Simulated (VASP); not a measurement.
# BiO (R3m) in VASP: a series of runs

Aim: see how the results for BiO move with the level of theory and the settings. Levels: PBE, LDA. Tasks: single point.

Everything below comes from runs of VASP 6.6.1. Logs are shortened: lines on timing, memory, paths and dates and some standing lists are left out, and cuts for length are marked.

### 1 The cell of the first run

The structure is trigonal, space group R3m (No. 160). Conventional cell: a = 4.000 Å, b = 4.000 Å, c = 9.367 Å, α = 90.00°, β = 90.00°, γ = 120.00°. Bi (site symmetry 3m) has 4 O at 2.41 to 2.44 Å within 3.2 Å. O (site symmetry 3m) has 4 Bi at 2.41 to 2.44 Å within 3.2 Å.

### 2 Single point, PBE

Input file INCAR:

```
SYSTEM = BiO
PREC = Accurate
ENCUT = 600
EDIFF = 1E-6
ISMEAR = -1
SIGMA = 0.05
LREAL = .False.
LASPH = .True.
NELM = 120
ALGO = Normal
ISIF = 2
LWAVE = .False.
LCHARG = .False.
GGA = PE
NBANDS = 18
GGA_COMPAT = .False.
```

Input file KPOINTS:

```
Automatic mesh
0
Gamma
  5 5 5
  0 0 0
```

Input file POSCAR:

```
BiO
1.0
    1.9998985427      1.1546419620      3.1223286876
   -1.9998985427      1.1546419620      3.1223286876
    0.0000000000     -2.3092839240      3.1223286876
Bi O
1 1
Direct
    0.0072720000      0.0072720000      0.0072720000
    0.2677280000      0.2677280000      0.2677280000
```

Potentials or basis: VASP PAW PBE potentials, release 64 (Bi_d, O).

Launch:

```
> cat potpaw_PBE.64/Bi_d/POTCAR potpaw_PBE.64/O/POTCAR > POTCAR
> mpirun -np 1 vasp_std > vasp.out
```

OUTCAR:

```text
SYSTEM = BiO
   PREC = Accurate
   ENCUT = 600
   EDIFF = 1E-6
   ISMEAR = -1
   LREAL = .False.
   LASPH = .True.
   NELM = 120
   ISIF = 2
   GGA = PE

 ion  position               nearest neighbor table
   1  0.007  0.007  0.007-   2 2.41   2 2.41   2 2.41   2 2.44
   2  0.268  0.268  0.268-   1 2.41   1 2.41   1 2.41   1 2.44

  LATTYP: Found a trigonal (rhomboedric) cell.
 ALAT       =     3.8835201396
 COS(alpha) =     0.4696106438

  Lattice vectors:

 A1 = (   1.9998985427,   1.1546419620,   3.1223286876)
 A2 = (  -1.9998985427,   1.1546419620,   3.1223286876)
 A3 = (   0.0000000000,  -2.3092839240,   3.1223286876)

Analysis of symmetry for initial positions (statically):
=====================================================================
 Subroutine PRICEL returns:
 Original cell was already a primitive cell.

 Routine SETGRP: Setting up the symmetry group for a
 trigonal (rhombohedral) supercell.

 Subroutine GETGRP returns: Found  6 space group operations
 (whereof  6 operations were pure point group operations)
 out of a pool of 12 trial point group operations.

The static configuration has the point symmetry C_3v.

Analysis of symmetry for dynamics (positions and initial velocities):
=====================================================================
 Subroutine PRICEL returns:
 Original cell was already a primitive cell.

 Routine SETGRP: Setting up the symmetry group for a
 trigonal (rhombohedral) supercell.

 Subroutine GETGRP returns: Found  6 space group operations
 (whereof  6 operations were pure point group operations)
 out of a pool of 12 trial point group operations.

The dynamic configuration has the point symmetry C_3v.

 Subroutine INISYM returns: Found  6 space group operations
 (whereof  6 operations are pure point group operations),
 and found     1 'primitive' translations

----------------------------------------------------------------------------------------

                                     Primitive cell

  volume of cell :      43.2599

  direct lattice vectors                    reciprocal lattice vectors
     1.999898543  1.154641962  3.122328688     0.250012683  0.144344890  0.106757925
[... 71 lines left out ...]
   PREC   = accura    normal or accurate (medium, high low for compatibility)
   ISTART =      0    job   : 0-new  1-cont  2-samecut
   ICHARG =      2    charge: 1-file 2-atom 10-const
   ISPIN  =      1    spin polarized calculation?
   LNONCOLLINEAR =      F non collinear calculations
   LSORBIT =      F    spin-orbit coupling
   LASPH  =      T    aspherical Exc in radial PAW
   ENCUT  =  600.0 eV  44.10 Ry    6.64 a.u.   7.76  7.76  7.76*2*pi/ulx,y,z
   NELM   =    120;   NELMIN=  2; NELMDL= -5     # of ELM steps
   EDIFF  = 0.1E-05   stopping-criterion for ELM
   LREAL  =      F    real-space projection
   EDIFFG = 0.1E-04   stopping-criterion for IOM
   NSW    =      0    number of steps for IOM
   IBRION =     -1    ionic relax: 0-MD 1-quasi-New 2-CG
   NFREE  =      0    steps in history (QN), initial steepest desc. (CG)
   ISIF   =      2    stress and relaxation
   ISYM   =      2    0-nonsym 1-usesym 2-fastsym
   POTIM  = 0.5000    time-step for ionic-motion
   TEBEG  =    0.0;   TEEND  =   0.0 temperature during run
   PSTRESS=    0.0 pullay stress
   NELECT =      21.0000    total number of electrons
   NUPDOWN=      -1.0000    fix difference up-down
   EMIN   =  10.00;   EMAX   =-10.00  energy-range for DOS
   EFERMI =   0.00;   METHOD = LEGACY
   ISMEAR =    -1;   SIGMA  =   0.05  broadening in eV -4-tet -1-fermi 0-gaus
   EFERMI_NEDOS =   21; number of points for ismear=-14 and -15
   IALGO  =     38    algorithm
   IMIX   =      4    mixing-type and parameters
     AMIX     =   0.40;   BMIX     =  1.00
     AMIX_MAG =   1.60;   BMIX_MAG =  1.00
  volume/ion in A,a.u.               =      21.63       145.97
  Fermi-wavevector in a.u.,A,eV,Ry     =   1.286628  2.431374 22.523229  1.655411
  Thomas-Fermi vector in A             =   2.418691
   LORBIT       =      0    0 simple, 1 ext, 2 COOP (PROOUT), +10 PAW based schemes
   GGA     = PE    functional components
   LHFCALC =     F    Hartree Fock is set to
   AEXX    =    0.0000 exact exchange contribution
   IVDW    =     0    specifies the selected vdW correction
   LEPSILON=     F    determine dielectric tensor
   LRPA    =     F    only Hartree local field effects (RPA)
 non-spin polarized calculation
  energy-cutoff  :      600.00
  volume of cell :       43.26
 maximum number of plane-waves:      1454
   NGX = 15   NGY = 15   NGZ = 15

 number of electron      20.9999999 magnetization

 Free energy of the ion-electron system (eV)
  ---------------------------------------------------
  ext. energy  EPLUGINS =         0.00000000
  ---------------------------------------------------
  free energy    TOTEN  =        -9.90129532 eV

  energy without entropy =       -9.89164596  energy(sigma->0) =       -9.89647064

 E-fermi :   6.5128     XC(G=0):  -9.7662

 val. band max:        6.4369503612   @ k =  -0.2000   0.4000   0.2000
 cond. band min:       6.6898499921   @ k =   0.2000   0.2000   0.0000
 fundamental gap:      0.2528996309
 Fermi energy:         6.5128372229

 k-point     1 :       0.0000    0.0000    0.0000
  band No.  band energies     occupation
      1     -17.2067      2.00000
      2     -17.2067      2.00000
      3     -17.1896      2.00000
      4     -17.1703      2.00000
      5     -17.1703      2.00000
      6     -12.9725      2.00000
[... 376 lines left out ...]
      5     -17.1453      2.00000
      6     -12.1633      2.00000
[... 10 lines left out ...]
     17      18.7143      0.00000
     18      20.3530      0.00000

------------------------ aborting loop because EDIFF is reached ----------------------------------------

  FORCE on cell =-STRESS in cart. coord.  units (eV):
  Direction    XX          YY          ZZ          XY          YZ          ZX
  --------------------------------------------------------------------------------------
  -------------------------------------------------------------------------------------
  Total        0.0252850      0.0252850      0.2069989     -0.0000000      0.0000000      0.0000000
  in kB        0.9364578      0.9364578      7.6664347     -0.0000000      0.0000000      0.0000000
  external PRESSURE =       3.1797834 kB  Pullay stress =       0.0000000 kB

 VOLUME and BASIS-vectors are now :
 -----------------------------------------------------------------------------
  energy-cutoff  :      600.00
  volume of cell :       43.26
      direct lattice vectors                 reciprocal lattice vectors
     1.999898543  1.154641962  3.122328688     0.250012683  0.144344890  0.106757925
    -1.999898543  1.154641962  3.122328688    -0.250012683  0.144344890  0.106757925
     0.000000000 -2.309283924  3.122328688     0.000000000 -0.288689779  0.106757925

 POSITION                                       TOTAL-FORCE (eV/Angst)
 -----------------------------------------------------------------------------------
      0.00000      0.00000      0.06812         0.000000      0.000000      0.016545
      0.00000      0.00000      2.50780         0.000000      0.000000     -0.016545
 -----------------------------------------------------------------------------------
    total drift:                                0.000000      0.000000     -0.000193

  FREE ENERGIE OF THE ION-ELECTRON SYSTEM (eV)
  ---------------------------------------------------
  free  energy   TOTEN  =        -9.9012953213 eV

  energy  without entropy=       -9.8916459570  energy(sigma->0) =       -9.89647064
```

Wall time 9.1 s (1 thread of Intel Xeon 6975P-C (Granite Rapids), shared host); peak memory 0.18 GiB.

What came out:

```
Free energy   : -9.9013 eV
Pressure      : 0.3 GPa
Largest force : 0.017 eV/Å
```

Forces in eV/Å, atoms in the order of the input:
```
Bi   0.000  0.000  0.017
O    0.000  0.000 -0.017
```

Levels at points of the mesh, in eV from the Fermi level:
| k point | band 8 | band 9 | band 10 | band 11 | band 12 | band 13 |
| --- | --- | --- | --- | --- | --- | --- |
| (0.00, 0.00, 0.00) | -4.20 | -4.20 | -3.93 | 2.27 | 2.27 | 2.57 |

Caveat: the k points lie up to 0.39 Å⁻¹ apart; spin-orbit coupling is left out, which moves the levels of the heavy elements; an odd number of electrons without spin polarisation forces a metal; a magnetic or distorted state may lie lower.

### 3 Single point, LDA (volume scaled by 0.94)

Input file INCAR:

```
SYSTEM = BiO
PREC = Accurate
ENCUT = 600
EDIFF = 1E-6
ISMEAR = -1
SIGMA = 0.05
LREAL = .FALSE.
LASPH = .TRUE.
NELM = 120
ALGO = Normal
ISIF = 2
LWAVE = .FALSE.
LCHARG = .FALSE.
NBANDS = 18
GGA_COMPAT = .FALSE.
```

Input file KPOINTS:

```
Automatic mesh
0
G
  8 8 8
  0 0 0
```

Input file POSCAR:

```
BiO
1.0
    1.9590728313      1.1310712265      3.0585898092
   -1.9590728313      1.1310712265      3.0585898092
    0.0000000000     -2.2621424530      3.0585898092
Bi O
1 1
Direct
    0.0072720000      0.0072720000      0.0072720000
    0.2677280000      0.2677280000      0.2677280000
```

Potentials or basis: VASP PAW LDA potentials, release 64 (Bi_d, O).

Launch:

```
> cat potpaw_LDA.64/Bi_d/POTCAR potpaw_LDA.64/O/POTCAR > POTCAR
> mpirun -np 1 vasp_std > vasp.out
```

Run time: 85 s. Hardware: 1 thread of Intel Xeon 8259CL, shared host; peak memory 0.18 GiB.

Results (log left out):

```
Free energy   : -11.3242 eV
Pressure      : 0.2 GPa
Largest force : 0.014 eV/Å
```

Forces in eV/Å, atoms in the order of the input:
```
Bi   0.000  0.000  0.014
O    0.000  0.000 -0.014
```

Stress tensor (GPa, compression positive):
```
 0.31  0.00  0.00
 0.00  0.31  0.00
 0.00  0.00 -0.04
```

Levels at points of the mesh, in eV from the Fermi level:
```
           k point  band 8  band 9  band 10  band 11  band 12  band 13
(0.00, 0.00, 0.00)   -4.66   -4.66    -4.40     2.16     2.16     2.53
(0.50, 0.00, 0.00)   -5.24   -4.95    -4.80     0.19     2.61     2.94
(0.50, 0.50, 0.00)   -6.17   -5.87    -2.82    -2.09     3.35     3.36
(0.50, 0.50, 0.50)   -5.36   -5.24    -5.24     0.42     2.37     2.37
```

Caveat: spin-orbit coupling is left out, which moves the levels of the heavy elements; an odd number of electrons without spin polarisation forces a metal; a magnetic or distorted state may lie lower.
